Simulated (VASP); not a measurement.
# Cl (Cmce) in VASP: relaxation of shape and atoms at fixed volume with PBE+D3(BJ)

Aim: the relaxation of shape and atoms at fixed volume of Cl with PBE+D3(BJ).

Program: VASP 6.6.1. These are calculated values, not measurements. Logs are shortened: lines on timing, memory, paths and dates and some standing lists are left out, and cuts for length are marked.

## 1. The cell of the first run

It takes space group Cmce (No. 64, orthorhombic). Conventional cell: a = 6.885 Å, b = 4.191 Å, c = 8.270 Å, α = 90.00°, β = 90.00°, γ = 90.00°. Within 2.7 Å of Cl (site symmetry m) lie 1 Cl at 2.06 Å.

## 2. Relaxation of shape and atoms at fixed volume, PBE+D3(BJ) (29.83 Å³/atom)

INCAR reads:

```
SYSTEM = Cl
PREC = Accurate
ENCUT = 600
EDIFF = 1E-7
ISMEAR = 0
SIGMA = 0.02
LREAL = .False.
LASPH = .True.
NELM = 60
ALGO = Normal
ISIF = 4
LWAVE = .False.
LCHARG = .False.
GGA = PE
IVDW = 12
IBRION = 2
NSW = 50
EDIFFG = -0.01
```

KPOINTS reads:

```
Automatic mesh
0
Gamma
  8 8 4
  0 0 0
```

POSCAR reads:

```
Cl
1.0
    3.4425783348     -2.0956365584      0.0000000000
    3.4425783348      2.0956365584      0.0000000000
    0.0000000000      0.0000000000      8.2702902717
Cl
4
Direct
    0.8787278472      0.1212721528      0.1080086182
    0.6212721528      0.3787278472      0.6080086182
    0.1212721528      0.8787278472      0.8919913818
    0.3787278472      0.6212721528      0.3919913818
```

Potentials or basis: VASP PAW PBE potentials, release 64 (Cl).

Run with:

```
cat potpaw_PBE.64/Cl/POTCAR > POTCAR
mpirun -np 1 vasp_std > vasp.out
```

OUTCAR:

```text
SYSTEM = Cl
   PREC = Accurate
   ENCUT = 600
   EDIFF = 1E-7
   ISMEAR = 0
   LREAL = .False.
   LASPH = .True.
   NELM = 60
   ISIF = 4
   GGA = PE
   IVDW = 12
   IBRION = 2
   NSW = 50
   EDIFFG = -0.01
 IVDW          = 12

 ion  position               nearest neighbor table
   1  0.879  0.121  0.108-   3 2.06
   2  0.621  0.379  0.608-   4 2.06
   3  0.121  0.879  0.892-   1 2.06
   4  0.379  0.621  0.392-   2 2.06

  LATTYP: Found a base centered orthorhombic cell.
 ALAT       =     4.1912731168
 B/A-ratio  =     1.6427363423
 C/A-ratio  =     1.9732167390

  Lattice vectors:

 A1 = (  -3.4425783348,  -2.0956365584,   0.0000000000)
 A2 = (   3.4425783348,  -2.0956365584,   0.0000000000)
 A3 = (   0.0000000000,   0.0000000000,   8.2702902717)

Analysis of symmetry for initial positions (statically):
=====================================================================
 Subroutine PRICEL returns:
 Original cell was already a primitive cell.

 Routine SETGRP: Setting up the symmetry group for a
 base centered orthorhombic supercell.

 Subroutine GETGRP returns: Found  8 space group operations
 (whereof  4 operations were pure point group operations)
 out of a pool of  8 trial point group operations.

The static configuration has the point symmetry C_2h.
 The point group associated with its full space group is D_2h.

Analysis of symmetry for dynamics (positions and initial velocities):
=====================================================================
 Subroutine PRICEL returns:
 Original cell was already a primitive cell.

 Routine SETGRP: Setting up the symmetry group for a
 base centered orthorhombic supercell.

 Subroutine GETGRP returns: Found  8 space group operations
 (whereof  4 operations were pure point group operations)
 out of a pool of  8 trial point group operations.

The dynamic configuration has the point symmetry C_2h.
 The point group associated with its full space group is D_2h.

 Subroutine INISYM returns: Found  8 space group operations
 (whereof  4 operations are pure point group operations),
 and found     1 'primitive' translations

----------------------------------------------------------------------------------------

                                     Primitive cell

  volume of cell :     119.3302

  direct lattice vectors                    reciprocal lattice vectors
     3.442578335 -2.095636558  0.000000000     0.145239978 -0.238590989  0.000000000
     3.442578335  2.095636558  0.000000000     0.145239978  0.238590989  0.000000000
     0.000000000  0.000000000  8.270290272     0.000000000  0.000000000  0.120914740

  length of vectors
     4.030265274  4.030265274  8.270290272     0.279321162  0.279321162  0.120914740

  position of ions in fractional coordinates (direct lattice)
     0.878727847  0.121272153  0.108008618
     0.621272153  0.378727847  0.608008618
     0.121272153  0.878727847  0.891991382
     0.378727847  0.621272153  0.391991382

  ion indices of the primitive-cell ions
   primitive index   ion index
                 1           1
                 2           2
                 3           3
                 4           4

----------------------------------------------------------------------------------------

 KPOINTS: Automatic mesh

Automatic generation of k-mesh.
 Grid dimensions read from file:
 generate k-points for:    8    8    4

 Generating k-lattice:

  Cartesian coordinates                     Fractional coordinates (reciprocal lattice)
     0.018154997 -0.029823874  0.000000000     0.125000000 -0.000000000  0.000000000
     0.018154997  0.029823874  0.000000000    -0.000000000  0.125000000  0.000000000
     0.000000000  0.000000000  0.030228685     0.000000000  0.000000000  0.250000000

  Length of vectors
     0.034915145  0.034915145  0.030228685

  Shift w.r.t. Gamma in fractional coordinates (k-lattice)
     0.000000000  0.000000000  0.000000000

 Subroutine IBZKPT returns following result:
 ===========================================

 Found     63 irreducible k-points:

 Following reciprocal coordinates:
            Coordinates               Weight
  0.000000  0.000000  0.000000      1.000000
  0.125000 -0.000000  0.000000      4.000000
  0.250000 -0.000000  0.000000      4.000000
  0.375000 -0.000000  0.000000      4.000000
  0.500000 -0.000000  0.000000      2.000000
  0.125000  0.125000  0.000000      2.000000
[... 16 lines left out ...]
  0.125000 -0.000000  0.250000      8.000000
  0.250000 -0.000000  0.250000      8.000000
 [... further k-points ...]
   k-points           NKPTS =     63   k-points in BZ     NKDIM =     63   number of bands    NBANDS=     18
   number of dos      NEDOS =    301   number of ions     NIONS =      4
   total plane-waves  NPLWV =  71680
   dimension x,y,z NGX =    32 NGY =   32 NGZ =   70
   dimension x,y,z NGXF=    64 NGYF=   64 NGZF=  140
   ions per type =               4
   NGX,Y,Z   is equivalent  to a cutoff of  13.20, 13.20, 14.07 a.u.
   NGXF,Y,Z  is equivalent  to a cutoff of  26.40, 26.40, 28.14 a.u.
 SYSTEM =  Cl
   PREC   = accura    normal or accurate (medium, high low for compatibility)
   ISTART =      0    job   : 0-new  1-cont  2-samecut
   ICHARG =      2    charge: 1-file 2-atom 10-const
   ISPIN  =      1    spin polarized calculation?
   LNONCOLLINEAR =      F non collinear calculations
   LSORBIT =      F    spin-orbit coupling
   LASPH  =      T    aspherical Exc in radial PAW
   ENCUT  =  600.0 eV  44.10 Ry    6.64 a.u.   8.05  8.05 16.52*2*pi/ulx,y,z
   NELM   =     60;   NELMIN=  2; NELMDL= -5     # of ELM steps
   EDIFF  = 0.1E-06   stopping-criterion for ELM
   LREAL  =      F    real-space projection
   EDIFFG = -.1E-01   stopping-criterion for IOM
   NSW    =     50    number of steps for IOM
   IBRION =      2    ionic relax: 0-MD 1-quasi-New 2-CG
   NFREE  =      1    steps in history (QN), initial steepest desc. (CG)
   ISIF   =      4    stress and relaxation
   ISYM   =      2    0-nonsym 1-usesym 2-fastsym
   POTIM  = 0.5000    time-step for ionic-motion
   TEBEG  =    0.0;   TEEND  =   0.0 temperature during run
   PSTRESS=    0.0 pullay stress
   NELECT =      28.0000    total number of electrons
   NUPDOWN=      -1.0000    fix difference up-down
   EMIN   =  10.00;   EMAX   =-10.00  energy-range for DOS
   EFERMI =   0.00;   METHOD = LEGACY
   ISMEAR =     0;   SIGMA  =   0.02  broadening in eV -4-tet -1-fermi 0-gaus
   EFERMI_NEDOS =   21; number of points for ismear=-14 and -15
   IALGO  =     38    algorithm
   IMIX   =      4    mixing-type and parameters
     AMIX     =   0.40;   BMIX     =  1.00
     AMIX_MAG =   1.60;   BMIX_MAG =  1.00
  volume/ion in A,a.u.               =      29.83       201.32
  Fermi-wavevector in a.u.,A,eV,Ry     =   1.009743  1.908137 13.872228  1.019580
  Thomas-Fermi vector in A             =   2.142689
   LORBIT       =      0    0 simple, 1 ext, 2 COOP (PROOUT), +10 PAW based schemes
   GGA     = PE    functional components
   LHFCALC =     F    Hartree Fock is set to
   AEXX    =    0.0000 exact exchange contribution
   IVDW    =    12    specifies the selected vdW correction
   LEPSILON=     F    determine dielectric tensor
   LRPA    =     F    only Hartree local field effects (RPA)
 conjugate gradient relaxation of ions
 non-spin polarized calculation
 Gauss-broadening in eV      SIGMA  =   0.02
  energy-cutoff  :      600.00
  volume of cell :      119.33
 maximum number of plane-waves:      4008
   NGX = 17   NGY = 17   NGZ = 33

--------------------------------------- Ionic step        1  -------------------------------------------

 number of electron      28.0000001 magnetization

 Free energy of the ion-electron system (eV)
  ---------------------------------------------------
  ext. energy  EPLUGINS =         0.00000000
  ---------------------------------------------------
  free energy    TOTEN  =        -7.34419023 eV

  energy without entropy =       -7.34419023  energy(sigma->0) =       -7.34419023

------------------------ aborting loop because EDIFF is reached ----------------------------------------

 Edisp (eV)   -0.57868

 E8    (eV) :    -0.1921

  FORCE on cell =-STRESS in cart. coord.  units (eV):
  Direction    XX          YY          ZZ          XY          YZ          ZX
  --------------------------------------------------------------------------------------
  -------------------------------------------------------------------------------------
  Total      -0.32322    -0.98743    -2.20388     0.00000    -0.00000     0.00000
  in kB      -4.33963   -13.25763   -29.59019     0.00000    -0.00000     0.00000
  external pressure =      -15.73 kB  Pullay stress =        0.00 kB

 VOLUME and BASIS-vectors are now :
 -----------------------------------------------------------------------------
  energy-cutoff  :      600.00
  volume of cell :      119.33
      direct lattice vectors                 reciprocal lattice vectors
     3.442578335 -2.095636558  0.000000000     0.145239978 -0.238590989  0.000000000
     3.442578335  2.095636558  0.000000000     0.145239978  0.238590989  0.000000000
     0.000000000  0.000000000  8.270290272     0.000000000  0.000000000  0.120914740
[... 43 lines left out ...]
 POSITION                                       TOTAL-FORCE (eV/Angst)
 -----------------------------------------------------------------------------------
      3.47795     -1.60403      0.86063         0.000000      0.246800      0.418395
      3.47795     -0.49635      4.94447         0.000000     -0.246800      0.418395
      3.47795      1.60403      7.30704         0.000000     -0.246800     -0.418395
      3.47795      0.49635      3.22321         0.000000      0.246800     -0.418395
 -----------------------------------------------------------------------------------
    total drift:                                0.000000     -0.000000     -0.000000

  FREE ENERGIE OF THE ION-ELECTRON SYSTEM (eV)
  ---------------------------------------------------
  free  energy   TOTEN  =        -7.9300695233 eV

  energy  without entropy=       -7.9300695233  energy(sigma->0) =       -7.93006952

--------------------------------------- Ionic step        3  -------------------------------------------

 number of electron      27.9999996 magnetization

 Free energy of the ion-electron system (eV)
  ---------------------------------------------------
  ext. energy  EPLUGINS =         0.00000000
  ---------------------------------------------------
  free energy    TOTEN  =        -7.36756335 eV

  energy without entropy =       -7.36756335  energy(sigma->0) =       -7.36756335

 E-fermi :  -0.6469     XC(G=0):  -7.5877

 val. band max:       -0.7349317069   @ k =   0.0000   0.0000   0.0000
 cond. band min:       1.6314749371   @ k =   0.0000   0.0000   0.0000
 fundamental gap:      2.3664066439
 Fermi energy:        -0.6468902994

 k-point     1 :       0.0000    0.0000    0.0000
  band No.  band energies     occupation
      1     -17.3937      2.00000
      2     -17.1192      2.00000
      3     -13.5509      2.00000
      4     -12.7890      2.00000
      5      -6.2750      2.00000
      6      -5.1222      2.00000
[... 10 lines left out ...]
     17       5.8486      0.00000
     18       6.3975      0.00000
[... 463 lines left out ...]
 k-point    24 :       0.2500   -0.0000    0.2500
  band No.  band energies     occupation
      1     -17.2672      2.00000
      2     -17.1273      2.00000
      3     -13.3687      2.00000
      4     -12.9934      2.00000
      5      -6.1034      2.00000
      6      -5.4991      2.00000
[... 10 lines left out ...]
     17       6.8799      0.00000
     18       7.2766      0.00000

 [... further k-points ...]

------------------------ aborting loop because EDIFF is reached ----------------------------------------

 Edisp (eV)   -0.57721

 E8    (eV) :    -0.1913

  FORCE on cell =-STRESS in cart. coord.  units (eV):
  Direction    XX          YY          ZZ          XY          YZ          ZX
  --------------------------------------------------------------------------------------
  -------------------------------------------------------------------------------------
  Total      -0.37018    -0.34058    -0.34102     0.00000     0.00000     0.00000
  in kB      -4.97023    -4.57282    -4.57865     0.00000     0.00000     0.00000
  external pressure =       -4.71 kB  Pullay stress =        0.00 kB

 VOLUME and BASIS-vectors are now :
 -----------------------------------------------------------------------------
  energy-cutoff  :      600.00
  volume of cell :      119.33
      direct lattice vectors                 reciprocal lattice vectors
     3.462455848 -2.098285275  0.000000000     0.144406174 -0.238289810 -0.000000000
     3.462455848  2.098285275  0.000000000     0.144406174  0.238289810  0.000000000
     0.000000000 -0.000000000  8.212431744     0.000000000  0.000000000  0.121766613

 POSITION                                       TOTAL-FORCE (eV/Angst)
 -----------------------------------------------------------------------------------
      3.46246     -1.59673      0.87494         0.000000     -0.004775     -0.004174
      3.46246     -0.50156      4.98115         0.000000      0.004775     -0.004174
      3.46246      1.59673      7.33750         0.000000      0.004775      0.004174
      3.46246      0.50156      3.23128         0.000000     -0.004775      0.004174
 -----------------------------------------------------------------------------------
    total drift:                                0.000000     -0.000000     -0.000000

  FREE ENERGIE OF THE ION-ELECTRON SYSTEM (eV)
  ---------------------------------------------------
  free  energy   TOTEN  =        -7.9447731471 eV

  energy  without entropy=       -7.9447731471  energy(sigma->0) =       -7.94477315

 reached required accuracy - stopping structural energy minimisation
```

Wall time 3.5 min (1 thread of AMD EPYC 9R14 (Zen 4), shared host); peak memory 0.3 GiB.

What came out:

```
Free energy                  : -7.9448 eV
Energy gained by relaxing    : 5.5 meV/atom
Ionic steps                  : 3
Pressure after relaxing      : -0.5 GPa
Largest force after relaxing : 0.006 eV/Å
Band gap on the k mesh       : 2.37 eV
Dispersion energy per atom   : -0.144 eV
```

Forces in eV/Å, atoms in the order of the input:
```
Cl   0.000 -0.005 -0.004
Cl   0.000  0.005 -0.004
Cl   0.000  0.005  0.004
Cl   0.000 -0.005  0.004
```

The path:
```csv
step,energy change (eV),largest force (eV/Å),pressure (GPa),volume (Å³)
1,0.0000,0.5270,-1.57,119.33
2,-0.0072,0.4858,0.50,119.33
3,-0.0219,0.0063,-0.47,119.33
```

Final structure:
```
Cl
1.0
     3.46246   -2.09829    0.00000
     3.46246    2.09829    0.00000
     0.00000    0.00000    8.21243
Cl
4
Direct
  0.88048 0.11952 0.10654
  0.61952 0.38048 0.60654
  0.11952 0.88048 0.89346
  0.38048 0.61952 0.39346
```

Levels at points of the mesh, in eV from the valence-band top:
```tsv
k point	band 12	band 13	band 14	band 15	band 16	band 17
(0.00, 0.00, 0.00)	-0.30	-0.22	0.00	2.37	3.16	6.58
(0.50, 0.00, 0.00)	-0.68	-0.30	-0.30	2.99	2.99	8.03
(0.50, 0.50, 0.00)	-0.98	-0.32	-0.09	2.45	3.03	8.47
(0.00, 0.00, 0.50)	-0.70	-0.11	-0.11	2.69	2.69	7.09
(0.50, 0.00, 0.50)	-0.49	-0.09	-0.09	2.76	2.76	8.26
(0.50, 0.50, 0.50)	-0.76	-0.58	-0.58	2.69	2.69	9.07
```

A k mesh can miss the band edges.
